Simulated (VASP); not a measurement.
# Be2Se (I4_1/amd) in VASP: single point with PBE

Aim: the single point of Be2Se with PBE.

Everything below comes from runs of VASP 6.6.1. Logs are shortened: lines on timing, memory, paths and dates and some standing lists are left out, and cuts for length are marked.

**1. The cell of the first run**

It takes space group I4_1/amd (No. 141, tetragonal). The conventional cell has a = 8.335 Å, b = 8.335 Å, c = 3.521 Å, α = 90.00°, β = 90.00°, γ = 90.00°. Be (site symmetry 2/m) has 2 Se at 2.13 Å within 2.8 Å. Se (site symmetry -4m2) has 4 Be at 2.13 Å within 2.8 Å.

The cell was generated, and may not be a known phase.

**2. Single point, PBE**

INCAR

```
PREC = Accurate
ENCUT = 600
EDIFF = 1E-6
ISMEAR = 0
SIGMA = 0.2
LREAL = False
LASPH = True
NELM = 120
ALGO = Normal
ISIF = 2
LWAVE = False
LCHARG = False
GGA = PE
NBANDS = 19
GGA_COMPAT = False
```

KPOINTS

```
Automatic mesh
0
Gamma
  4 4 4
```

POSCAR

```
Be2Se
1.0
   -4.1675027544      4.1675027544      1.7605658142
    4.1675027544     -4.1675027544      1.7605658142
    4.1675027544      4.1675027544     -1.7605658142
Be Se
4 2
Direct
    0.8750000000      0.1250000000      0.7500000000
    0.3750000000      0.1250000000      0.2500000000
    0.8750000000      0.6250000000      0.7500000000
    0.8750000000      0.1250000000      0.2500000000
    0.7500000000      0.2500000000      0.5000000000
    0.0000000000      0.0000000000      0.0000000000
```

Potentials or basis: VASP PAW PBE potentials, release 64 (Be, Se).

Command:

```sh
cat potpaw_PBE.64/Be/POTCAR potpaw_PBE.64/Se/POTCAR > POTCAR
mpirun -np 1 vasp_std > vasp.out
```

OUTCAR:

```text
PREC = Accurate
   ENCUT = 600
   EDIFF = 1E-6
   ISMEAR = 0
   LREAL = False
   LASPH = True
   NELM = 120
   ISIF = 2
   GGA = PE

 ion  position               nearest neighbor table
   1  0.875  0.125  0.750-   5 2.13   6 2.13
   2  0.375  0.125  0.250-   5 2.13   6 2.13
   3  0.875  0.625  0.750-   5 2.13   6 2.13
   4  0.875  0.125  0.250-   5 2.13   6 2.13
   5  0.750  0.250  0.500-   2 2.13   3 2.13   1 2.13   4 2.13
   6  0.000  0.000  0.000-   2 2.13   3 2.13   1 2.13   4 2.13

  LATTYP: Found a body centered tetragonal cell.
 ALAT       =     8.3350055088
 C/A-ratio  =     0.4224510259

  Lattice vectors:

 A1 = (  -4.1675027544,   4.1675027544,   1.7605658142)
 A2 = (   4.1675027544,  -4.1675027544,   1.7605658142)
 A3 = (   4.1675027544,   4.1675027544,  -1.7605658142)

Analysis of symmetry for initial positions (statically):
=====================================================================
 Subroutine PRICEL returns:
 Original cell was already a primitive cell.

 Routine SETGRP: Setting up the symmetry group for a
 body centered tetragonal supercell.

 Subroutine GETGRP returns: Found 16 space group operations
 (whereof  8 operations were pure point group operations)
 out of a pool of 16 trial point group operations.

The static configuration has the point symmetry D_2d.
 The point group associated with its full space group is D_4h.

Analysis of symmetry for dynamics (positions and initial velocities):
=====================================================================
 Subroutine PRICEL returns:
 Original cell was already a primitive cell.

 Routine SETGRP: Setting up the symmetry group for a
 body centered tetragonal supercell.

 Subroutine GETGRP returns: Found 16 space group operations
 (whereof  8 operations were pure point group operations)
 out of a pool of 16 trial point group operations.

The dynamic configuration has the point symmetry D_2d.
 The point group associated with its full space group is D_4h.

 Subroutine INISYM returns: Found 16 space group operations
 (whereof  8 operations are pure point group operations),
 and found     1 'primitive' translations

----------------------------------------------------------------------------------------

                                     Primitive cell

  volume of cell :     122.3106

  direct lattice vectors                    reciprocal lattice vectors
    -4.167502754  4.167502754  1.760565814     0.000000000  0.119975926  0.283999607
     4.167502754 -4.167502754  1.760565814     0.119975926  0.000000000  0.283999607
     4.167502754  4.167502754 -1.760565814     0.119975926  0.119975926  0.000000000

  length of vectors
     6.151077174  6.151077174  6.151077174     0.308301800  0.308301800  0.169671581

  position of ions in fractional coordinates (direct lattice)
     0.875000000  0.125000000  0.750000000
     0.375000000  0.125000000  0.250000000
     0.875000000  0.625000000  0.750000000
     0.875000000  0.125000000  0.250000000
     0.750000000  0.250000000  0.500000000
     0.000000000  0.000000000  0.000000000

  ion indices of the primitive-cell ions
   primitive index   ion index
                 1           1
                 2           2
                 3           3
                 4           4
                 5           5
                 6           6

----------------------------------------------------------------------------------------

 KPOINTS: Automatic mesh

Automatic generation of k-mesh.
 Grid dimensions read from file:
 generate k-points for:    4    4    4

 Generating k-lattice:

  Cartesian coordinates                     Fractional coordinates (reciprocal lattice)
     0.000000000  0.029993981  0.070999902     0.250000000  0.000000000  0.000000000
     0.029993981  0.000000000  0.070999902     0.000000000  0.250000000  0.000000000
     0.029993981  0.029993981  0.000000000     0.000000000  0.000000000  0.250000000

  Length of vectors
     0.077075450  0.077075450  0.042417895

  Shift w.r.t. Gamma in fractional coordinates (k-lattice)
     0.000000000  0.000000000  0.000000000

 Subroutine IBZKPT returns following result:
 ===========================================

 Found     13 irreducible k-points:

 Following reciprocal coordinates:
            Coordinates               Weight
  0.000000  0.000000  0.000000      1.000000
  0.250000  0.000000 -0.000000      8.000000
  0.500000  0.000000 -0.000000      4.000000
  0.250000  0.250000 -0.000000      8.000000
  0.500000  0.250000 -0.000000     16.000000
 -0.250000  0.250000  0.000000      4.000000
  0.500000  0.500000 -0.000000      2.000000
  0.250000  0.250000  0.250000      2.000000
 -0.250000  0.250000  0.250000      4.000000
  0.500000  0.500000  0.250000      4.000000
 -0.250000  0.500000  0.250000      8.000000
 -0.250000 -0.250000  0.250000      2.000000
  0.500000  0.500000  0.500000      1.000000
   k-points           NKPTS =     13   k-points in BZ     NKDIM =     13   number of bands    NBANDS=     19
   number of dos      NEDOS =    301   number of ions     NIONS =      6
   total plane-waves  NPLWV = 125000
   dimension x,y,z NGX =    50 NGY =   50 NGZ =   50
   dimension x,y,z NGXF=   100 NGYF=  100 NGZF=  100
   ions per type =               4   2
   NGX,Y,Z   is equivalent  to a cutoff of  13.51, 13.51, 13.51 a.u.
   NGXF,Y,Z  is equivalent  to a cutoff of  27.03, 27.03, 27.03 a.u.
 SYSTEM =  unknown system
   PREC   = accura    normal or accurate (medium, high low for compatibility)
   ISTART =      0    job   : 0-new  1-cont  2-samecut
   ICHARG =      2    charge: 1-file 2-atom 10-const
   ISPIN  =      1    spin polarized calculation?
   LNONCOLLINEAR =      F non collinear calculations
   LSORBIT =      F    spin-orbit coupling
   LASPH  =      T    aspherical Exc in radial PAW
   ENCUT  =  600.0 eV  44.10 Ry    6.64 a.u.  12.29 12.29 12.29*2*pi/ulx,y,z
   NELM   =    120;   NELMIN=  2; NELMDL= -5     # of ELM steps
   EDIFF  = 0.1E-05   stopping-criterion for ELM
   LREAL  =      F    real-space projection
   EDIFFG = 0.1E-04   stopping-criterion for IOM
   NSW    =      0    number of steps for IOM
   IBRION =     -1    ionic relax: 0-MD 1-quasi-New 2-CG
   NFREE  =      0    steps in history (QN), initial steepest desc. (CG)
   ISIF   =      2    stress and relaxation
   ISYM   =      2    0-nonsym 1-usesym 2-fastsym
   POTIM  = 0.5000    time-step for ionic-motion
   TEBEG  =    0.0;   TEEND  =   0.0 temperature during run
   PSTRESS=    0.0 pullay stress
   NELECT =      20.0000    total number of electrons
   NUPDOWN=      -1.0000    fix difference up-down
   EMIN   =  10.00;   EMAX   =-10.00  energy-range for DOS
   EFERMI =   0.00;   METHOD = LEGACY
   ISMEAR =     0;   SIGMA  =   0.20  broadening in eV -4-tet -1-fermi 0-gaus
   EFERMI_NEDOS =   21; number of points for ismear=-14 and -15
   IALGO  =     38    algorithm
   IMIX   =      4    mixing-type and parameters
     AMIX     =   0.40;   BMIX     =  1.00
     AMIX_MAG =   1.60;   BMIX_MAG =  1.00
  volume/ion in A,a.u.               =      20.39       137.57
  Fermi-wavevector in a.u.,A,eV,Ry     =   0.895221  1.691722 10.903984  0.801420
  Thomas-Fermi vector in A             =   2.017525
   LORBIT       =      0    0 simple, 1 ext, 2 COOP (PROOUT), +10 PAW based schemes
   GGA     = PE    functional components
   LHFCALC =     F    Hartree Fock is set to
   AEXX    =    0.0000 exact exchange contribution
   IVDW    =     0    specifies the selected vdW correction
   LEPSILON=     F    determine dielectric tensor
   LRPA    =     F    only Hartree local field effects (RPA)
 non-spin polarized calculation
 Gauss-broadening in eV      SIGMA  =   0.20
  energy-cutoff  :      600.00
  volume of cell :      122.31
 maximum number of plane-waves:      4103
 NGX is ok and might be reduce to    50

 number of electron      19.9999998 magnetization

 Free energy of the ion-electron system (eV)
  ---------------------------------------------------
  ext. energy  EPLUGINS =         0.00000000
  ---------------------------------------------------
  free energy    TOTEN  =       -16.03092789 eV

  energy without entropy =      -15.97663834  energy(sigma->0) =      -16.00378312

 E-fermi :   3.1571     XC(G=0):  -8.3920

 val. band max:        3.1164033752   @ k =   0.0000   0.0000   0.0000
 cond. band min:       3.1688828884   @ k =  -0.2500   0.5000   0.2500
 fundamental gap:      0.0524795132
 Fermi energy:         3.1571101472

 k-point     1 :       0.0000    0.0000    0.0000
  band No.  band energies     occupation
      1     -12.3292      2.00000
      2     -12.1359      2.00000
      3      -3.9540      2.00000
      4      -3.9540      2.00000
      5      -3.1503      2.00000
      6      -3.1503      2.00000
[... 11 lines left out ...]
     18       8.0281      0.00000
     19       8.0281      0.00000

 k-point     2 :       0.2500    0.0000   -0.0000
  band No.  band energies     occupation
      1     -12.0637      2.00000
      2     -11.9421      2.00000
      3      -3.6889      2.00000
      4      -3.5034      2.00000
      5      -3.2013      2.00000
      6      -2.9414      2.00000
[... 11 lines left out ...]
     18       8.0316      0.00000
     19       8.0920      0.00000

 k-point     3 :       0.5000    0.0000   -0.0000
  band No.  band energies     occupation
      1     -11.7517      2.00000
      2     -11.7360      2.00000
      3      -3.3435      2.00000
      4      -3.2967      2.00000
      5      -2.9539      2.00000
      6      -2.7753      2.00000
[... 192 lines left out ...]
      1     -11.7550      2.00000
      2     -11.7327      2.00000
      3      -3.3321      2.00000
      4      -3.3321      2.00000
      5      -2.9077      2.00000
      6      -2.7247      2.00000
[... 11 lines left out ...]
     18       6.9833      0.00000
     19       7.1634      0.00000

 k-point    13 :       0.5000    0.5000    0.5000
  band No.  band energies     occupation
      1     -12.2180      2.00000
      2     -12.2180      2.00000
      3      -4.5024      2.00000
      4      -4.5024      2.00000
      5      -2.8484      2.00000
      6      -2.8484      2.00000
[... 11 lines left out ...]
     18       6.8726      0.00000
     19       8.1173      0.00000

------------------------ aborting loop because EDIFF is reached ----------------------------------------

  FORCE on cell =-STRESS in cart. coord.  units (eV):
  Direction    XX          YY          ZZ          XY          YZ          ZX
  --------------------------------------------------------------------------------------
  -------------------------------------------------------------------------------------
  Total        0.6460277      0.6460277      0.0674189      0.0000000      0.0000000      0.0000000
  in kB        8.4624807      8.4624807      0.8831368      0.0000000      0.0000000      0.0000000
  external PRESSURE =       5.9360327 kB  Pullay stress =       0.0000000 kB

 VOLUME and BASIS-vectors are now :
 -----------------------------------------------------------------------------
  energy-cutoff  :      600.00
  volume of cell :      122.31
      direct lattice vectors                 reciprocal lattice vectors
    -4.167502754  4.167502754  1.760565814     0.000000000  0.119975926  0.283999607
     4.167502754 -4.167502754  1.760565814     0.119975926  0.000000000  0.283999607
     4.167502754  4.167502754 -1.760565814     0.119975926  0.119975926  0.000000000

 POSITION                                       TOTAL-FORCE (eV/Angst)
 -----------------------------------------------------------------------------------
      0.00000      6.25125      0.44014        -0.000000      0.000000     -0.000000
      0.00000      2.08375      0.44014        -0.000000      0.000000     -0.000000
      2.08375      4.16750      1.32042        -0.000000      0.000000     -0.000000
     -2.08375      4.16750      1.32042        -0.000000      0.000000     -0.000000
      0.00000      4.16750      0.88028         0.000000     -0.000000     -0.000000
      0.00000      0.00000      0.00000        -0.000000      0.000000      0.000000
 -----------------------------------------------------------------------------------
    total drift:                               -0.000000     -0.000000      0.000000

  FREE ENERGIE OF THE ION-ELECTRON SYSTEM (eV)
  ---------------------------------------------------
  free  energy   TOTEN  =       -16.0309278936 eV

  energy  without entropy=      -15.9766383405  energy(sigma->0) =      -16.00378312
```

Run time: 62 s. Hardware: 1 thread of Intel Xeon (Emerald Rapids), shared host; peak memory 0.33 GiB.

Results:

```yaml
Free_energy: -16.0309 eV
Pressure: 0.6 GPa
Band_gap_on_the_k_mesh: zero (bands 10 and 11 overlap by 0.32 eV)
```

Caveat: the k points lie up to 0.48 Å⁻¹ apart; semilocal functionals underestimate gaps, and a narrow one can read as zero.

The gap in the log of VASP goes by the Fermi energy; the results here count the filled bands.